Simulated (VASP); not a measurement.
A run of VASP 6.6.1 is set up as follows.

INCAR

```
SYSTEM = MgC2
  PREC = Accurate
  ENCUT = 600
  EDIFF = 1E-6
  ISMEAR = 0
  SIGMA = 0.02
  LREAL = .False.
  LASPH = .True.
  NELM = 120
  ALGO = Normal
  ISIF = 2
  LWAVE = .False.
  LCHARG = .False.
  GGA = PS
  NBANDS = 19
  GGA_COMPAT = .False.
```

The input KPOINTS:

```
Automatic mesh
0
Gamma
  4 4 4
  0 0 0
```

POSCAR

```
MgC2
1.0
    3.9231978168      0.0000000000      0.0000000000
    0.0000000000      3.9231978168      0.0000000000
    0.0000000000      0.0000000000      4.9095254172
Mg C
2 4
Direct
    0.5000000000      0.5000000000      0.0000000000
    0.0000000000      0.0000000000      0.5000000000
    0.8871304217      0.8871304217      0.0000000000
    0.6128695783      0.3871304217      0.5000000000
    0.1128695783      0.1128695783      0.0000000000
    0.3871304217      0.6128695783      0.5000000000
```

Potentials or basis: VASP PAW PBE potentials, release 64 (Mg, C).

The run is started by

```bash
$ cat potpaw_PBE.64/Mg/POTCAR potpaw_PBE.64/C/POTCAR > POTCAR
$ mpirun -np 1 vasp_std > vasp.out
```

Problem. Estimate the largest force.

Solution. 0.169 eV/Å.

Problem. Predict the band gap on the k mesh.

Solution. 2.34 eV (least direct gap 2.76 eV).

Stress tensor (GPa, compression positive):
```
 0.14  0.00  0.00
 0.00  0.14  0.00
 0.00  0.00 -0.28
```

Caveat: the PAW data sets were made with another functional, which shifts forces and pressure a little. A k mesh can miss the band edges.

The PBEsol single point behind this (6 atoms in its input) took 29 s of wall time on one MPI rank of Intel Xeon 8481C. The host was shared with other jobs, which can slow a run.
